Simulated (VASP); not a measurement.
Wanted: the native input for a VASP 6.6.1 run.

```
Task                   : single point
Functional             : LDA
Potentials or basis    : VASP PAW LDA potentials, release 64 (Al, Cu)
Cutoff                 : 520 eV
k mesh                 : 10 × 10 × 10
Occupations            : gaussian, width 0.15 eV
Spin                   : no spin polarisation
Dipole correction      : no
Further INCAR settings : ALGO = Fast; EDIFF = 1e-07; NBANDS = 26
```

The structure of Al2Cu lies in POSCAR:

```
Al2Cu
1.0
   -2.9667541119      2.9667541119      2.3917784768
    2.9667541119     -2.9667541119      2.3917784768
    2.9667541119      2.9667541119     -2.3917784768
Al Cu
4 2
Direct
    0.1631281370      0.6631281370      0.8191077933
    0.6667014678      0.8475936745      0.5000000000
    0.8368718630      0.3368718630      0.1808922067
    0.3332985322      0.1524063255      0.5000000000
    0.7457535827      0.7372585864     -0.0169878309
    0.2542464173      0.2627414136      0.0169878309
```

This cell differs from its parent crystal: atoms displaced along several vibrational modes.

One way to write it, as run:

INCAR

```
ALGO = Fast
EDIFF = 1E-7
ENCUT = 520
ISIF = 2
ISMEAR = 0
LASPH = T
LCHARG = F
LREAL = F
LWAVE = F
NBANDS = 26
NELM = 60
PREC = Accurate
SIGMA = 0.15
```

KPOINTS

```
k-points
0
Gamma
  10 10 10
```

Potentials or basis: VASP PAW LDA potentials, release 64 (Al, Cu).

Run with:

```console
$ cat potpaw_LDA.64/Al/POTCAR potpaw_LDA.64/Cu/POTCAR > POTCAR
$ mpirun -np 1 vasp_std > vasp.out
```

Results of the run:

* Pressure: 0.5 GPa
* Largest force: 0.414 eV/Å
* Band gap on the k mesh: zero (bands 17 and 18 overlap by 4.48 eV)

Caveat: the cell differs from its parent crystal (atoms displaced along several vibrational modes).

Run time: 9.7 min on 1 thread of Intel(R) Xeon(R) 6975P-C (Granite Rapids) (shared host), peak memory 0.88 GiB.
